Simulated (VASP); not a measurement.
# ZnSnN2 (P1) in VASP: single point with PBE

Aim: the single point of ZnSnN2 with PBE.

All numbers are computed with VASP 6.6.1; they aren't measurements. Logs are shortened: lines on timing, memory, paths and dates and some standing lists are left out, and cuts for length are marked.

## (1) The cell of the first run

The typed cell holds 32 atoms: a = 6.413 Å, b = 6.413 Å, c = 8.628 Å, α = 90.00°, β = 90.00°, γ = 90.00°.

## (2) Single point, PBE

Input file INCAR:

```
  ALGO = Normal
  EDIFF = 1E-6
  ENCUT = 520
  GGA = PE
  ISIF = 2
  ISMEAR = -1
  LASPH = True
  LCHARG = True
  LELF = True
  LREAL = Auto
  LUSENCCL = False
  LVHAR = True
  LWAVE = False
  NBANDS = 166
  NELM = 100
  PREC = Accurate
  SIGMA = 0.052
```

Input file KPOINTS:

```
k-points
0
Gamma
  2 2 2
```

Input file POSCAR:

```
ZnSnN2
1.0
    6.4131212297      0.0000000000      0.0000000000
    0.0000000000      6.4131212297      0.0000000000
    0.0000000000      0.0000000000      8.6284541642
Zn N Sn
8 16 8
Direct
    0.0047260919     -0.0070335486      0.0003593923
    0.0048668969     -0.0099397778      0.5083861972
   -0.0004548487      0.5030740702     -0.0065894770
    0.0077226047      0.4913509175      0.5014740668
    0.4912587626      0.0174166363     -0.0044326596
    0.4929208239      0.0028422977      0.4875654341
    0.5092431412      0.5117093350      0.0075355329
    0.4854430298      0.4951729254      0.5028427940
   -0.0242900445      0.0036434677      0.2453514801
    0.2367967087      0.2558010275      0.0003143089
   -0.0225975769     -0.0012544594      0.7493058289
    0.2231032205      0.2331691459      0.4893844158
    0.0010615736      0.4962129805      0.2390992594
    0.2614117120      0.7349198356     -0.0036181452
    0.0011686977      0.5004313633      0.7274009783
    0.2793599147      0.7325582710      0.4955456584
    0.4934417870     -0.0032311879      0.2586813301
    0.7572281618      0.2498229712      0.0020907569
    0.4744033195      0.0180054292      0.7406011411
    0.7372601937      0.2737047901      0.4972369231
    0.5018426886      0.5174425808      0.2453694439
    0.7586784696      0.7643576075      0.0075169896
    0.4993074176      0.5046271362      0.7511938844
    0.7468065593      0.7695192128      0.5009954179
    0.2591772306      0.2543881429      0.2502304537
    0.2451138757      0.2475303278      0.7472326882
    0.2510874101      0.7449551987      0.2520416703
    0.2562359171      0.7539626692      0.7490882929
    0.7461717670      0.2496495767      0.2532090869
    0.7374406051      0.2501708517      0.7491407936
    0.7536455069      0.7446090334      0.2525789624
    0.7526185499      0.7489649467      0.7554175842
```

Potentials or basis: VASP PAW PBE potentials, release 64 (Zn, N, Sn_d).

Run with:

```sh
$ cat potpaw_PBE.64/Zn/POTCAR potpaw_PBE.64/N/POTCAR potpaw_PBE.64/Sn_d/POTCAR > POTCAR
$ mpirun -np 1 vasp_std > vasp.out
```

OUTCAR:

```text
EDIFF = 1E-6
   ENCUT = 520
   GGA = PE
   ISIF = 2
   ISMEAR = -1
   LASPH = True
   LREAL = Auto
   NELM = 100
   PREC = Accurate

 ion  position               nearest neighbor table
   1  0.005  0.993  0.000-   9 2.12  22 2.15  11 2.17  10 2.25  18 2.29  14 2.33  32 3.09  28 3.11
                            27 3.12  26 3.13  31 3.14  25 3.18  29 3.20  30 3.22
   2  0.005  0.990  0.508-  11 2.09  12 2.10  24 2.18   9 2.28  28 3.03  26 3.06  32 3.09  27 3.14
                            31 3.15  30 3.17  29 3.22  25 3.24
   3  1.000  0.503  0.993-  13 2.12  10 2.20  14 2.24  18 2.25  22 2.28  15 2.30  32 3.04  26 3.11
                            28 3.12  31 3.14  30 3.15  27 3.16  25 3.20  29 3.21
   4  0.008  0.491  0.501-  15 1.95  12 2.16  20 2.23  13 2.26  16 2.33  26 3.04  25 3.10  27 3.12
                            29 3.13  31 3.15  28 3.15  30 3.16  32 3.19
   5  0.491  0.017  0.996-  19 2.20  10 2.24  18 2.27  17 2.27  14 2.34  22 2.36  30 3.04  26 3.04
                            25 3.06  28 3.11  29 3.14  32 3.17  27 3.21  31 3.29
   6  0.493  0.003  0.488-  17 1.98  19 2.19  16 2.21  24 2.21  12 2.28  20 2.34  25 3.01  29 3.04
                            27 3.04  31 3.11  28 3.15  26 3.16  30 3.17  32 3.28
   7  0.509  0.512  0.008-  21 2.05  14 2.14  23 2.21  22 2.28  18 2.31  10 2.40  31 3.03  27 3.07
                            32 3.08  29 3.10  25 3.11  30 3.15  28 3.17  26 3.28
   8  0.485  0.495  0.503-  16 2.02  23 2.15  20 2.15  21 2.23  12 2.38  25 3.04  26 3.06  28 3.07
                            27 3.08  30 3.10  29 3.15  31 3.19  32 3.21
   9  0.976  0.004  0.245-   1 2.12  29 2.16  31 2.19   2 2.28  27 2.42  25 2.43
  10  0.237  0.256  0.000-  25 2.16  26 2.18   3 2.20   5 2.24   1 2.25   7 2.40
  11  0.977  0.999  0.749-   2 2.09  32 2.16   1 2.17  30 2.23  26 2.34  28 2.38
  12  0.223  0.233  0.489-  25 2.08   2 2.10   4 2.16  26 2.23   6 2.28   8 2.38
  13  0.001  0.496  0.239-   3 2.12  31 2.25   4 2.26  27 2.26  25 2.27  29 2.28
  14  0.261  0.735  0.996-  28 2.14   7 2.14  27 2.21   3 2.24   1 2.33   5 2.34
  15  0.001  0.500  0.727-   4 1.95  26 2.26  32 2.27   3 2.30  28 2.31  30 2.34
  16  0.279  0.733  0.496-   8 2.02  27 2.11  28 2.20   6 2.21   4 2.33
  17  0.493  0.997  0.259-   6 1.98  25 2.23  27 2.24   5 2.27  29 2.29  31 2.32
  18  0.757  0.250  0.002-  29 2.17  30 2.19   3 2.25   5 2.27   1 2.29   7 2.31
  19  0.474  0.018  0.741-  26 2.08   6 2.19  28 2.20   5 2.20  30 2.25  32 2.49
  20  0.737  0.274  0.497-  29 2.11   8 2.15  30 2.18   4 2.23   6 2.34
  21  0.502  0.517  0.245-   7 2.05  27 2.17  31 2.18   8 2.23  25 2.30  29 2.33
  22  0.759  0.764  0.008-  31 2.12   1 2.15  32 2.18   7 2.28   3 2.28   5 2.36
  23  0.499  0.505  0.751-   8 2.15   7 2.21  28 2.23  30 2.24  32 2.26  26 2.32
  24  0.747  0.770  0.501-  31 2.15   2 2.18  32 2.20   6 2.21
  25  0.259  0.254  0.250-  12 2.08  10 2.16  17 2.23  13 2.27  21 2.30   9 2.43   6 3.01   8 3.04
                             5 3.06   4 3.10   7 3.11  29 3.12  27 3.15   1 3.18   3 3.20   2 3.24
  26  0.245  0.248  0.747-  19 2.08  10 2.18  12 2.23  15 2.26  23 2.32  11 2.34   4 3.04   5 3.04
                             8 3.06   2 3.06   3 3.11   1 3.13  30 3.16   6 3.16  28 3.17  28 3.25
  27  0.251  0.745  0.252-  16 2.11  21 2.17  14 2.21  17 2.24  13 2.26   9 2.42   6 3.04   7 3.07
                             8 3.08   4 3.12   1 3.12   2 3.14  25 3.15   3 3.16  31 3.19   5 3.21
  28  0.256  0.754  0.749-  14 2.14  16 2.20  19 2.20  23 2.23  15 2.31  11 2.38   2 3.03   8 3.07
                             5 3.11   1 3.11   3 3.12   4 3.15   6 3.15   7 3.17  26 3.17  32 3.18
  29  0.746  0.250  0.253-  20 2.11   9 2.16  18 2.17  13 2.28  17 2.29  21 2.33   6 3.04   7 3.10
                            25 3.12   4 3.13   5 3.14   8 3.15  31 3.17   1 3.20   3 3.21   2 3.22
  30  0.737  0.250  0.749-  20 2.18  18 2.19  11 2.23  23 2.24  19 2.25  15 2.34   5 3.04   8 3.10
                             3 3.15   7 3.15   4 3.16  26 3.16   2 3.17   6 3.17  32 3.20  32 3.22
  31  0.754  0.745  0.253-  22 2.12  24 2.15  21 2.18   9 2.19  13 2.25  17 2.32   7 3.03   6 3.11
                             1 3.14   3 3.14   4 3.15   2 3.15  29 3.17  27 3.19   8 3.19  27 3.22
  32  0.753  0.749  0.755-  11 2.16  22 2.18  24 2.20  23 2.26  15 2.27  19 2.49   3 3.04   7 3.08
                             1 3.09   2 3.09   5 3.17  28 3.18   4 3.19  30 3.20   8 3.21  30 3.22

  LATTYP: Found a simple tetragonal cell.
 ALAT       =     6.4131212297
 C/A-ratio  =     1.3454375576

  Lattice vectors:

 A1 = (   6.4131212297,   0.0000000000,   0.0000000000)
 A2 = (   0.0000000000,   6.4131212297,   0.0000000000)
 A3 = (   0.0000000000,   0.0000000000,   8.6284541642)

Analysis of symmetry for initial positions (statically):
=====================================================================
 Subroutine PRICEL returns:
 Original cell was already a primitive cell.

 Routine SETGRP: Setting up the symmetry group for a
 simple tetragonal supercell.

 Subroutine GETGRP returns: Found  1 space group operations
 (whereof  1 operations were pure point group operations)
 out of a pool of 16 trial point group operations.

The static configuration has the point symmetry C_1 .

Analysis of symmetry for dynamics (positions and initial velocities):
=====================================================================
 Subroutine PRICEL returns:
[... 123 lines left out ...]

 Following reciprocal coordinates:
            Coordinates               Weight
  0.000000  0.000000  0.000000      1.000000
  0.500000  0.000000  0.000000      1.000000
  0.000000  0.500000  0.000000      1.000000
  0.500000  0.500000  0.000000      1.000000
  0.000000  0.000000  0.500000      1.000000
  0.500000  0.000000  0.500000      1.000000
  0.000000  0.500000  0.500000      1.000000
  0.500000  0.500000  0.500000      1.000000
   k-points           NKPTS =      8   k-points in BZ     NKDIM =      8   number of bands    NBANDS=    166
   number of dos      NEDOS =    301   number of ions     NIONS =     32
   total plane-waves  NPLWV = 147456
   dimension x,y,z NGX =    48 NGY =   48 NGZ =   64
   dimension x,y,z NGXF=    96 NGYF=   96 NGZF=  128
   ions per type =               8  16   8
   NGX,Y,Z   is equivalent  to a cutoff of  12.44, 12.44, 12.33 a.u.
   NGXF,Y,Z  is equivalent  to a cutoff of  24.89, 24.89, 24.66 a.u.
 SYSTEM =  unknown system
   PREC   = accura    normal or accurate (medium, high low for compatibility)
   ISTART =      0    job   : 0-new  1-cont  2-samecut
   ICHARG =      2    charge: 1-file 2-atom 10-const
   ISPIN  =      1    spin polarized calculation?
   LNONCOLLINEAR =      F non collinear calculations
   LSORBIT =      F    spin-orbit coupling
   LASPH  =      T    aspherical Exc in radial PAW
   ENCUT  =  520.0 eV  38.22 Ry    6.18 a.u.  11.92 11.92 16.04*2*pi/ulx,y,z
   NELM   =    100;   NELMIN=  2; NELMDL= -5     # of ELM steps
   EDIFF  = 0.1E-05   stopping-criterion for ELM
   LREAL  =      T    real-space projection
   EDIFFG = 0.1E-04   stopping-criterion for IOM
   NSW    =      0    number of steps for IOM
   IBRION =     -1    ionic relax: 0-MD 1-quasi-New 2-CG
   NFREE  =      0    steps in history (QN), initial steepest desc. (CG)
   ISIF   =      2    stress and relaxation
   ISYM   =      2    0-nonsym 1-usesym 2-fastsym
   POTIM  = 0.5000    time-step for ionic-motion
   TEBEG  =    0.0;   TEEND  =   0.0 temperature during run
   PSTRESS=    0.0 pullay stress
   NELECT =     288.0000    total number of electrons
   NUPDOWN=      -1.0000    fix difference up-down
   EMIN   =  10.00;   EMAX   =-10.00  energy-range for DOS
   EFERMI =   0.00;   METHOD = LEGACY
   ISMEAR =    -1;   SIGMA  =   0.05  broadening in eV -4-tet -1-fermi 0-gaus
   EFERMI_NEDOS =   21; number of points for ismear=-14 and -15
   IALGO  =     38    algorithm
   IMIX   =      4    mixing-type and parameters
     AMIX     =   0.40;   BMIX     =  1.00
     AMIX_MAG =   1.60;   BMIX_MAG =  1.00
  volume/ion in A,a.u.               =      11.09        74.84
  Fermi-wavevector in a.u.,A,eV,Ry     =   1.527033  2.885674 31.726461  2.331829
  Thomas-Fermi vector in A             =   2.634985
   LORBIT       =      0    0 simple, 1 ext, 2 COOP (PROOUT), +10 PAW based schemes
   GGA     = PE    functional components
   LHFCALC =     F    Hartree Fock is set to
   AEXX    =    0.0000 exact exchange contribution
   IVDW    =     0    specifies the selected vdW correction
   LEPSILON=     F    determine dielectric tensor
   LRPA    =     F    only Hartree local field effects (RPA)
 non-spin polarized calculation
  energy-cutoff  :      520.00
  volume of cell :      354.87
 maximum number of plane-waves:      9600
 NGX is ok and might be reduce to    48
   NGX = 23   NGY = 23   NGZ = 33

 number of electron     288.0000002 magnetization

 Free energy of the ion-electron system (eV)
  ---------------------------------------------------
  ext. energy  EPLUGINS =         0.00000000
  ---------------------------------------------------
  free energy    TOTEN  =      -158.39042479 eV

  energy without entropy =     -158.34088329  energy(sigma->0) =     -158.36565404

 E-fermi :   8.4722     XC(G=0): -12.4047

 val. band max:        8.4562081879   @ k =   0.0000   0.0000   0.0000
 cond. band min:       8.4865571880   @ k =   0.0000   0.0000   0.0000
 fundamental gap:      0.0303490001
 Fermi energy:         8.4722491553

 k-point     1 :       0.0000    0.0000    0.0000
  band No.  band energies     occupation
      1     -14.1126      2.00000
      2     -13.9665      2.00000
      3     -13.9124      2.00000
      4     -13.8965      2.00000
      5     -13.8440      2.00000
      6     -13.8228      2.00000
[... 1261 lines left out ...]
    155      13.2249      0.00000
    156      13.3419      0.00000
 [bands above 156 left out]

------------------------ aborting loop because EDIFF is reached ----------------------------------------

  FORCE on cell =-STRESS in cart. coord.  units (eV):
  Direction    XX          YY          ZZ          XY          YZ          ZX
  --------------------------------------------------------------------------------------
  -------------------------------------------------------------------------------------
  Total       19.9500361     20.2613919     21.5427094     -1.4722928      0.3175967     -0.0715331
  in kB       90.0704583     91.4761678     97.2610625     -6.6471100      1.4338863     -0.3229580
  external PRESSURE =      92.9358962 kB  Pullay stress =       0.0000000 kB

 VOLUME and BASIS-vectors are now :
 -----------------------------------------------------------------------------
  energy-cutoff  :      520.00
  volume of cell :      354.87
      direct lattice vectors                 reciprocal lattice vectors
     6.413121230  0.000000000  0.000000000     0.155930313  0.000000000  0.000000000
     0.000000000  6.413121230  0.000000000     0.000000000  0.155930313  0.000000000
     0.000000000  0.000000000  8.628454164     0.000000000  0.000000000  0.115895615

 POSITION                                       TOTAL-FORCE (eV/Angst)
 -----------------------------------------------------------------------------------
      0.03031      6.36801      0.00310        -0.179942      0.460586      0.285187
      0.03121      6.34938      4.38659        -0.600365     -0.054023     -0.972831
      6.41020      3.22627      8.57160         0.109482     -0.271766      0.272406
      0.04953      3.15109      4.32695        -0.546940      0.083507     -1.144742
      3.15050      0.11170      8.59021         0.262825     -0.268996      0.448551
      3.16116      0.01823      4.20694         0.488380     -0.277334      1.329575
[... 24 lines left out ...]
      4.83322      4.77527      2.17937         0.268282      0.643886      0.531120
      4.82663      4.80320      6.51809        -0.265088     -0.357571     -0.676645
 -----------------------------------------------------------------------------------
    total drift:                                0.022768     -0.006829      0.020375

  FREE ENERGIE OF THE ION-ELECTRON SYSTEM (eV)
  ---------------------------------------------------
  free  energy   TOTEN  =      -158.3904247921 eV

  energy  without entropy=     -158.3408832888  energy(sigma->0) =     -158.36565404
```

It took 1.8 min on 1 × NVIDIA H100 80GB with 1 thread of AMD EPYC 7R13 (Zen 3), shared host; peak memory 1.6 GiB.

Results:

* Free energy: -158.3904 eV
* Pressure: 9.3 GPa
* Largest force: 1.769 eV/Å
* Band gap on the k mesh: zero (filled and empty bands touch)

Forces in eV/Å, atoms in the order of the input:
```
Zn  -0.180  0.461  0.285
Zn  -0.600 -0.054 -0.973
Zn   0.109 -0.272  0.272
Zn  -0.547  0.084 -1.145
Zn   0.263 -0.269  0.449
Zn   0.488 -0.277  1.330
Zn  -0.120 -0.251 -0.828
Zn   1.017 -0.081 -0.066
N    1.321 -0.518  0.400
N    0.375 -0.656 -0.146
N    0.906  0.277  0.153
N    0.301  0.036  0.968
N   -0.009  0.451  0.759
N   -0.203  0.624  0.096
N   -0.030  0.063  1.767
N   -1.028  0.246  0.634
N   -0.202  0.570 -1.425
N   -0.775  0.414 -0.570
N    0.995 -0.785  0.295
N   -0.616  0.170  0.297
N   -0.151 -1.217  0.200
N   -0.183 -0.297 -1.307
N   -0.071 -0.085  0.268
N    0.713  0.276  0.304
Sn  -1.186 -0.437 -0.946
Sn  -0.785  1.053  0.335
Sn  -0.660  0.777 -0.712
Sn  -0.355 -0.524 -0.114
Sn   0.752 -0.243 -0.315
Sn   0.459  0.180 -0.121
Sn   0.268  0.644  0.531
Sn  -0.265 -0.358 -0.677
```

Caveat: the k points lie up to 0.49 Å⁻¹ apart; the atoms stand as in a frame of molecular dynamics; semilocal functionals underestimate gaps, and a narrow one can read as zero; spin-orbit coupling is left out, which moves the levels of the heavy elements; forces of over 1 eV/Å act on the atoms, so gaps and moduli don't describe the material at rest.

The gap in the log of VASP goes by the Fermi energy; the results here count the filled bands.